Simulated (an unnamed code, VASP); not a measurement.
**Two plane-wave programs on Rh**

```
CELL_PARAMETERS angstrom
0.00000 1.87303 1.93007
1.87303 0.00000 1.93007
1.87303 1.87303 0.00000
ATOMIC_POSITIONS crystal
Rh 0.00000 0.00000 0.00000
```

Change from the starting cell: strain -0.015 along x and y, +0.015 along z, atoms carried along.

Alike in both runs: task single point; functional r2SCAN; k mesh 22 × 22 × 22; occupations gaussian, width 0.15 eV; no spin polarisation.

|  | VASP | unnamed code |
| --- | --- | --- |
| version | VASP 6.6.1 | unnamed code |
| potentials or method | VASP PAW PBE potentials, release 64 (Rh_sv_GW) | scalar-relativistic, plane waves, PAW |
| plane-wave cutoff (eV) | 680 | 500 |
| valence electrons in the cell | 17 | 17 |

VASP gave:

* gap on the k mesh at the Fermi level (eV): none
* pressure (GPa): 4.0
* traceless stress, the component that is largest in VASP (GPa): -5.21

**Question.** Which values does the unnamed code return?

**Answer.** gap on the k mesh at the Fermi level (eV): none; pressure (GPa): 4.0; traceless stress, the component that is largest in VASP (GPa): -5.20.

VASP's potentials were made for PBE, not for r2SCAN. A gap of «none» marks a metal or a gap that the smearing closes.

How long it took:

- unnamed code: 18 s of wall time on 1 thread of an Arm Neoverse V1, started by `dft run input.yaml --threads 1 --pin off --max-ram 2560MiB --backend cpu --events-out ev --progress --plain --runs-dir out`.

Each time is that of a single run on a shared host, so it is rough. A time includes anything else that the run computed. The unnamed code was a development build.
